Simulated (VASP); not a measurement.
# GaAs in VASP: a series of runs

GaAs is run at these levels: HSE06; tasks: single point.

All numbers are computed with VASP 6.6.1; they aren't measurements. Logs are shortened: lines on timing, memory, paths and dates and some standing lists are left out, and cuts for length are marked.

### 1 The cell of the first run

Symmetry: I-4m2, No. 119, tetragonal system. Conventional cell: a = 4.007 Å, b = 4.007 Å, c = 5.695 Å, α = 90.00°, β = 90.00°, γ = 90.00°. Within 3.2 Å of Ga (site symmetry -4m2) lie 4 As at 2.46 Å. Within 3.2 Å of As (site symmetry -4m2) lie 4 Ga at 2.46 Å.

### 2 Single point, HSE06 (uniaxial x strain +0.5%)

File POSCAR:

```
GaAs
1.0
    0.0000000000      2.8330850953      2.8330850953
    2.8472505207      0.0000000000      2.8330850953
    2.8472505207      2.8330850953      0.0000000000
Ga As
1 1
Direct
    0.0000000000      0.0000000000      0.0000000000
    0.2500000000      0.2500000000      0.2500000000
```

File INCAR.step1:

```
PREC = Accurate
ENCUT = 520
EDIFF = 1E-5
ISMEAR = 0
SIGMA = 0.01
LREAL = False
LASPH = True
NELM = 100
ALGO = Normal
ISIF = 2
LWAVE = True
LCHARG = False
NBANDS = 16
GGA = PE
KPAR = 4
```

File INCAR.step2:

```
PREC = Accurate
ENCUT = 520
EDIFF = 1E-7
ISMEAR = 0
SIGMA = 0.01
LREAL = False
LASPH = True
NELM = 100
ALGO = Normal
ISIF = 2
LWAVE = False
LCHARG = False
GGA = PE
LHFCALC = True
HFSCREEN = 0.2079
PRECFOCK = Normal
NBANDS = 16
ISTART = 1
KPAR = 4
```

File KPOINTS:

```
Automatic mesh
0
Gamma
  6 6 6
```

Potentials or basis: VASP PAW PBE potentials, release 64 (Ga_d, As).

The run is started by

```console
> cat potpaw_PBE.64/Ga_d/POTCAR potpaw_PBE.64/As/POTCAR > POTCAR
> cp INCAR.step1 INCAR
> mpirun -np 4 vasp_std > vasp.out
> cp INCAR.step2 INCAR
> mpirun -np 4 vasp_std > vasp.out
```

OUTCAR:

```text
PREC = Accurate
   ENCUT = 520
   EDIFF = 1E-7
   ISMEAR = 0
   LREAL = False
   LASPH = True
   NELM = 100
   ISIF = 2
   GGA = PE
   LHFCALC = True
   HFSCREEN = 0.2079
   PRECFOCK = Normal
   ISTART = 1

 ion  position               nearest neighbor table
   1  0.000  0.000  0.000-   2 2.46   2 2.46   2 2.46   2 2.46
   2  0.250  0.250  0.250-   1 2.46   1 2.46   1 2.46   1 2.46

  LATTYP: Found a body centered tetragonal cell.
 ALAT       =     4.0065873651
 C/A-ratio  =     1.4212846301

  Lattice vectors:

 A1 = (   2.8472505207,   0.0000000000,   2.8330850953)
 A2 = (   2.8472505207,   0.0000000000,  -2.8330850953)
 A3 = (  -2.8472505207,   2.8330850953,   0.0000000000)

Analysis of symmetry for initial positions (statically):
=====================================================================
 Subroutine PRICEL returns:
 Original cell was already a primitive cell.

 Routine SETGRP: Setting up the symmetry group for a
 body centered tetragonal supercell.

 Subroutine GETGRP returns: Found  8 space group operations
 (whereof  8 operations were pure point group operations)
 out of a pool of 16 trial point group operations.

The static configuration has the point symmetry D_2d.

Analysis of symmetry for dynamics (positions and initial velocities):
=====================================================================
 Subroutine PRICEL returns:
 Original cell was already a primitive cell.

 Routine SETGRP: Setting up the symmetry group for a
 body centered tetragonal supercell.

 Subroutine GETGRP returns: Found  8 space group operations
 (whereof  8 operations were pure point group operations)
 out of a pool of 16 trial point group operations.

The dynamic configuration has the point symmetry D_2d.

 Subroutine INISYM returns: Found  8 space group operations
 (whereof  8 operations are pure point group operations),
 and found     1 'primitive' translations

----------------------------------------------------------------------------------------

                                     Primitive cell

  volume of cell :      45.7062

  direct lattice vectors                    reciprocal lattice vectors
     0.000000000  2.833085095  2.833085095    -0.175608011  0.176486051  0.176486051
     2.847250521  0.000000000  2.833085095     0.175608011 -0.176486051  0.176486051
[... 92 lines left out ...]
   ISYM   =      3    0-nonsym 1-usesym 2-fastsym
   POTIM  = 0.5000    time-step for ionic-motion
   TEBEG  =    0.0;   TEEND  =   0.0 temperature during run
   PSTRESS=    0.0 pullay stress
   NELECT =      18.0000    total number of electrons
   NUPDOWN=      -1.0000    fix difference up-down
   EMIN   =  10.00;   EMAX   =-10.00  energy-range for DOS
   EFERMI =   0.00;   METHOD = LEGACY
   ISMEAR =     0;   SIGMA  =   0.01  broadening in eV -4-tet -1-fermi 0-gaus
   EFERMI_NEDOS =   21; number of points for ismear=-14 and -15
   IALGO  =     38    algorithm
   IMIX   =      1    mixing-type and parameters
     AMIX     =   0.40;   BMIX     =  1.00
     AMIX_MAG =   1.60;   BMIX_MAG =  1.00
  volume/ion in A,a.u.               =      22.85       154.22
  Fermi-wavevector in a.u.,A,eV,Ry     =   1.199980  2.267633 19.591738  1.439952
  Thomas-Fermi vector in A             =   2.335828
   LORBIT       =      0    0 simple, 1 ext, 2 COOP (PROOUT), +10 PAW based schemes
   GGA     = PE    functional components
   LHFCALC =     T    Hartree Fock is set to
   PRECFOCK=normal    Normal, Fast or Accurate (Low or Medium for compatibility)
   ENCUT4O =  -1.0   cutoff for four orbital integrals eV
   NKREDX  =     1    reduce k-point grid by
   NKREDY  =     1    reduce k-point grid by
   NKREDZ  =     1    reduce k-point grid by
   AEXX    =    0.2500 exact exchange contribution
   HFSCREEN=    0.2079 screening length (either q_TF or 0.3 A-1)
   HFSCREENC=   0.2079 screening length for correlation (either q_TF or 0.3 A-1)
   ENCUTFOCK=  -1.0 apply spherical cutoff to Coloumb kernel
   IVDW    =     0    specifies the selected vdW correction
   LEPSILON=     F    determine dielectric tensor
   LRPA    =     F    only Hartree local field effects (RPA)
 non-spin polarized calculation
 Gauss-broadening in eV      SIGMA  =   0.01
  energy-cutoff  :      520.00
  volume of cell :       45.71
 maximum number of plane-waves:      1247
 NGX is ok and might be reduce to    30
  NGX = 24; NGY = 24; NGZ = 24

 number of electron      17.9999988 magnetization

 Free energy of the ion-electron system (eV)
  ---------------------------------------------------
  ext. energy  EPLUGINS =         0.00000000
  ---------------------------------------------------
  free energy    TOTEN  =        -9.84789930 eV

  energy without entropy =       -9.84789930  energy(sigma->0) =       -9.84789930

 E-fermi :   3.5121     XC(G=0):  -7.9258

 val. band max:        3.4119873229   @ k =   0.0000   0.0000   0.0000
 cond. band min:       4.7189626883   @ k =   0.0000   0.0000   0.0000
 fundamental gap:      1.3069753654
 Fermi energy:         3.5121164930

 k-point     1 :       0.0000    0.0000    0.0000
  band No.  band energies     occupation
      1     -13.9541      2.00000
      2     -13.9529      2.00000
      3     -13.9529      2.00000
      4     -13.8757      2.00000
      5     -13.8746      2.00000
      6     -10.4719      2.00000
[... 433 lines left out ...]
      3     -13.9192      2.00000
      4     -13.8832      2.00000
      5     -13.8716      2.00000
      6      -7.9898      2.00000
[... 8 lines left out ...]
     15      16.6990      0.00000
     16      17.3436      0.00000

 [... further k-points ...]

------------------------ aborting loop because EDIFF is reached ----------------------------------------

  FORCE on cell =-STRESS in cart. coord.  units (eV):
  Direction    XX          YY          ZZ          XY          YZ          ZX
  --------------------------------------------------------------------------------------
  -------------------------------------------------------------------------------------
  Total       -0.0331385      0.0649535      0.0649535      0.0000000      0.0000000     -0.0000000
  in kB       -1.1616330      2.2768696      2.2768696      0.0000000      0.0000000     -0.0000000
  external PRESSURE =       1.1307021 kB  Pullay stress =       0.0000000 kB

 VOLUME and BASIS-vectors are now :
 -----------------------------------------------------------------------------
  energy-cutoff  :      520.00
  volume of cell :       45.71
      direct lattice vectors                 reciprocal lattice vectors
     0.000000000  2.833085095  2.833085095    -0.175608011  0.176486051  0.176486051
     2.847250521  0.000000000  2.833085095     0.175608011 -0.176486051  0.176486051
     2.847250521  2.833085095  0.000000000     0.175608011  0.176486051 -0.176486051

 POSITION                                       TOTAL-FORCE (eV/Angst)
 -----------------------------------------------------------------------------------
      0.00000      0.00000      0.00000         0.000000     -0.000000     -0.000000
      1.42363      1.41654      1.41654        -0.000000      0.000000      0.000000
 -----------------------------------------------------------------------------------
    total drift:                               -0.000001      0.000002      0.000002

  FREE ENERGIE OF THE ION-ELECTRON SYSTEM (eV)
  ---------------------------------------------------
  free  energy   TOTEN  =        -9.8478992991 eV

  energy  without entropy=       -9.8478992991  energy(sigma->0) =       -9.84789930
```

OUTCAR.step1:

```text
PREC = Accurate
   ENCUT = 520
   EDIFF = 1E-5
   ISMEAR = 0
   LREAL = False
[... 680 lines left out ...]
      0.00000      0.00000      0.00000         0.000000      0.000000      0.000000
      1.42363      1.41654      1.41654        -0.000000     -0.000000     -0.000000
 -----------------------------------------------------------------------------------
    total drift:                                0.000002      0.000002      0.000002

  FREE ENERGIE OF THE ION-ELECTRON SYSTEM (eV)
  ---------------------------------------------------
  free  energy   TOTEN  =        -8.2367927510 eV

  energy  without entropy=       -8.2367927510  energy(sigma->0) =       -8.23679275
```

It took 27 min on 4 MPI ranks of Intel Xeon Platinum 8375C at 2.90GHz (Ice Lake), shared host; peak memory 0.29 GiB.

What came out:

```yaml
Free_energy: -9.8479 eV
Pressure: 0.1 GPa
Band_gap_on_the_k_mesh: 1.31 eV
```

Stress tensor (GPa, compression positive):
```
-0.12  0.00  0.00
 0.00  0.23  0.00
 0.00  0.00  0.23
```

Caveat: the cell differs from its parent crystal (uniaxial x strain +0.5%); the PAW data sets were made with another functional, which shifts forces and pressure a little. A k mesh can miss the band edges.

### 3 Single point, HSE06 (shear xy strain -3.0%)

File POSCAR:

```
GaAs
1.0
   -0.0424962764      2.8330850953      2.8330850953
    2.8330850953     -0.0424962764      2.8330850953
    2.7905888188      2.7905888188      0.0000000000
Ga As
1 1
Direct
   -0.0019506733     -0.0019506733      0.0019506733
    0.2519506733      0.2519506733      0.2480493267
```

File INCAR.step1:

```
PREC     = Accurate       # precision mode
ENCUT    = 520            # plane-wave cutoff, eV
EDIFF    = 1E-5           # SCF threshold, eV
ISMEAR   = 0              # smearing method
SIGMA    = 0.01           # smearing width, eV
LREAL    = F              # projectors in reciprocal space
LASPH    = T              # aspherical terms in the spheres
NELM     = 80             # most SCF steps
ALGO     = Normal         # electronic algorithm
ISIF     = 2              # what is computed and relaxed
LWAVE    = T              # write WAVECAR
LCHARG   = F              # write CHGCAR
GGA      = PE             # functional
NBANDS   = 16             # bands
KPAR     = 2
```

File INCAR.step2:

```
PREC     = Accurate       # precision mode
ENCUT    = 520            # plane-wave cutoff, eV
EDIFF    = 1E-7           # SCF threshold, eV
ISMEAR   = 0              # smearing method
SIGMA    = 0.01           # smearing width, eV
LREAL    = F              # projectors in reciprocal space
LASPH    = T              # aspherical terms in the spheres
NELM     = 80             # most SCF steps
ALGO     = Normal         # electronic algorithm
ISIF     = 2              # what is computed and relaxed
LWAVE    = F              # write WAVECAR
LCHARG   = F              # write CHGCAR
GGA      = PE             # functional
LHFCALC  = T              # exact exchange
HFSCREEN = 0.2079         # screening, 1/A
PRECFOCK = Normal       
ISTART   = 1            
NBANDS   = 16             # bands
KPAR     = 2
```

File KPOINTS:

```
regular mesh
0
Gamma
  6 6 6
```

Potentials or basis: VASP PAW PBE potentials, release 64 (Ga_d, As).

The run is started by

```console
> cat potpaw_PBE.64/Ga_d/POTCAR potpaw_PBE.64/As/POTCAR > POTCAR
> cp INCAR.step1 INCAR
> mpirun -np 2 vasp_std > vasp.out
> cp INCAR.step2 INCAR
> mpirun -np 2 vasp_std > vasp.out
```

OUTCAR:

```text
PREC = Accurate
   ENCUT = 520
   EDIFF = 1E-7
   ISMEAR = 0
   LREAL = F
   LASPH = T
   NELM = 80
   ISIF = 2
   GGA = PE
   LHFCALC = T
   HFSCREEN = 0.2079
   PRECFOCK = Normal
   ISTART = 1

 ion  position               nearest neighbor table
   1  0.998  0.998  0.002-   2 2.44   2 2.44   2 2.47   2 2.47
   2  0.252  0.252  0.248-   1 2.44   1 2.44   1 2.47   1 2.47

  LATTYP: Found a body centered orthorhombic cell.
 ALAT       =     3.9464885546
 B/A-ratio  =     1.0304568528
 C/A-ratio  =     1.4357498096

  Lattice vectors:

 A1 = (   0.0424962764,  -2.8330850953,  -2.8330850953)
 A2 = (  -0.0424962765,   2.8330850952,  -2.8330850953)
 A3 = (   2.8330850953,  -0.0424962764,   2.8330850953)

Analysis of symmetry for initial positions (statically):
=====================================================================
 Subroutine PRICEL returns:
 Original cell was already a primitive cell.

 Routine SETGRP: Setting up the symmetry group for a
 body centered orthorhombic supercell.

 Subroutine GETGRP returns: Found  4 space group operations
 (whereof  4 operations were pure point group operations)
 out of a pool of  8 trial point group operations.

The static configuration has the point symmetry C_2v.

Analysis of symmetry for dynamics (positions and initial velocities):
=====================================================================
 Subroutine PRICEL returns:
 Original cell was already a primitive cell.

 Routine SETGRP: Setting up the symmetry group for a
 body centered orthorhombic supercell.

 Subroutine GETGRP returns: Found  4 space group operations
 (whereof  4 operations were pure point group operations)
 out of a pool of  8 trial point group operations.

The dynamic configuration has the point symmetry C_2v.

[... 122 lines left out ...]
   LORBIT       =      0    0 simple, 1 ext, 2 COOP (PROOUT), +10 PAW based schemes
   GGA     = PE    functional components
   LHFCALC =     T    Hartree Fock is set to
   PRECFOCK=normal    Normal, Fast or Accurate (Low or Medium for compatibility)
   ENCUT4O =  -1.0   cutoff for four orbital integrals eV
   NKREDX  =     1    reduce k-point grid by
   NKREDY  =     1    reduce k-point grid by
   NKREDZ  =     1    reduce k-point grid by
   AEXX    =    0.2500 exact exchange contribution
   HFSCREEN=    0.2079 screening length (either q_TF or 0.3 A-1)
   HFSCREENC=   0.2079 screening length for correlation (either q_TF or 0.3 A-1)
   ENCUTFOCK=  -1.0 apply spherical cutoff to Coloumb kernel
   IVDW    =     0    specifies the selected vdW correction
   LEPSILON=     F    determine dielectric tensor
   LRPA    =     F    only Hartree local field effects (RPA)
 non-spin polarized calculation
 Gauss-broadening in eV      SIGMA  =   0.01
  energy-cutoff  :      520.00
  volume of cell :       45.47
 maximum number of plane-waves:      1251
 NGX is ok and might be reduce to    30
  NGX = 24; NGY = 24; NGZ = 24

 number of electron      17.9999996 magnetization

 Free energy of the ion-electron system (eV)
  ---------------------------------------------------
  ext. energy  EPLUGINS =         0.00000000
  ---------------------------------------------------
  free energy    TOTEN  =        -9.83990057 eV

  energy without entropy =       -9.83990057  energy(sigma->0) =       -9.83990057

 E-fermi :   3.6966     XC(G=0):  -7.9446

 val. band max:        3.5685606262   @ k =   0.0000   0.0000   0.0000
 cond. band min:       4.7881402151   @ k =   0.0000   0.0000   0.0000
 fundamental gap:      1.2195795889
 Fermi energy:         3.6966131280

 k-point     1 :       0.0000    0.0000    0.0000
  band No.  band energies     occupation
      1     -13.9132      2.00000
      2     -13.9126      2.00000
      3     -13.9117      2.00000
      4     -13.8334      2.00000
      5     -13.8331      2.00000
      6     -10.4629      2.00000
[... 433 lines left out ...]
      3     -13.8726      2.00000
      4     -13.8483      2.00000
      5     -13.8255      2.00000
      6      -8.0147      2.00000
[... 8 lines left out ...]
     15      16.7708      0.00000
     16      17.5240      0.00000

 [... further k-points ...]

------------------------ aborting loop because EDIFF is reached ----------------------------------------

  FORCE on cell =-STRESS in cart. coord.  units (eV):
  Direction    XX          YY          ZZ          XY          YZ          ZX
  --------------------------------------------------------------------------------------
  -------------------------------------------------------------------------------------
  Total        0.1486204      0.1486204      0.1338946      0.5182451      0.0000000      0.0000000
  in kB        5.2369430      5.2369430      4.7180507     18.2614238      0.0000000      0.0000000
  external PRESSURE =       5.0639789 kB  Pullay stress =       0.0000000 kB

 VOLUME and BASIS-vectors are now :
 -----------------------------------------------------------------------------
  energy-cutoff  :      520.00
  volume of cell :       45.47
      direct lattice vectors                 reciprocal lattice vectors
    -0.042496276  2.833085095  2.833085095    -0.173877883  0.173877883  0.176486051
     2.833085095 -0.042496276  2.833085095     0.173877883 -0.173877883  0.176486051
     2.790588819  2.790588819  0.000000000     0.179173656  0.179173656 -0.176486051

 POSITION                                       TOTAL-FORCE (eV/Angst)
 -----------------------------------------------------------------------------------
      2.79059      2.79059      5.65512        -0.000000     -0.000000     -0.003930
      1.39529      1.39529      1.42760         0.000000      0.000000      0.003930
 -----------------------------------------------------------------------------------
    total drift:                                0.000004      0.000004     -0.000225

  FREE ENERGIE OF THE ION-ELECTRON SYSTEM (eV)
  ---------------------------------------------------
  free  energy   TOTEN  =        -9.8399005662 eV

  energy  without entropy=       -9.8399005662  energy(sigma->0) =       -9.83990057
```

OSZICAR.step1:

```text
N       E                     dE             d eps       ncg     rms          rms(c)
DAV:   1     0.842135219558E+02    0.84214E+02   -0.89946E+03  1536   0.155E+03
DAV:   2    -0.162975869373E+01   -0.85843E+02   -0.81698E+02  1688   0.317E+02
DAV:   3    -0.828697372026E+01   -0.66572E+01   -0.66360E+01  1768   0.664E+01
DAV:   4    -0.838848550854E+01   -0.10151E+00   -0.10148E+00  1856   0.904E+00
DAV:   5    -0.838996800535E+01   -0.14825E-02   -0.14825E-02  1792   0.100E+00    0.289E+00
DAV:   6    -0.824454360663E+01    0.14542E+00   -0.21509E-01  2264   0.795E+00    0.175E+00
DAV:   7    -0.822436485244E+01    0.20179E-01   -0.65282E-02  1856   0.183E+00    0.564E-01
DAV:   8    -0.822529327675E+01   -0.92842E-03   -0.10704E-02  1768   0.116E+00    0.110E-01
DAV:   9    -0.822571365981E+01   -0.42038E-03   -0.97609E-04  1776   0.370E-01    0.511E-02
DAV:  10    -0.822578348625E+01   -0.69826E-04   -0.75270E-05  2000   0.889E-02    0.278E-02
DAV:  11    -0.822583633062E+01   -0.52844E-04   -0.72996E-05  1656   0.654E-02    0.301E-03
DAV:  12    -0.822583664694E+01   -0.31632E-06   -0.13381E-06  1456   0.170E-02
   1 F= -.82258366E+01 E0= -.82258366E+01  d E =-.601096E-50
```

Wall time 78 min (2 MPI ranks of Intel Xeon Platinum 8259CL at 2.50GHz (Skylake/Cascade Lake), shared host); peak memory 0.31 GiB.

What came out:

```
Free energy            : -9.8399 eV
Pressure               : 0.5 GPa
Largest force          : 0.004 eV/Å
Band gap on the k mesh : 1.22 eV
```

Forces on the atoms (eV/Å):
```
Ga   0.000  0.000 -0.004
As   0.000  0.000  0.004
```

Stress tensor (GPa, compression positive):
```
0.52 1.83 0.00
1.83 0.52 0.00
0.00 0.00 0.47
```

Caveat: the cell differs from its parent crystal (shear xy strain -3.0%); the PAW data sets were made with another functional, which shifts forces and pressure a little. A k mesh can miss the band edges.
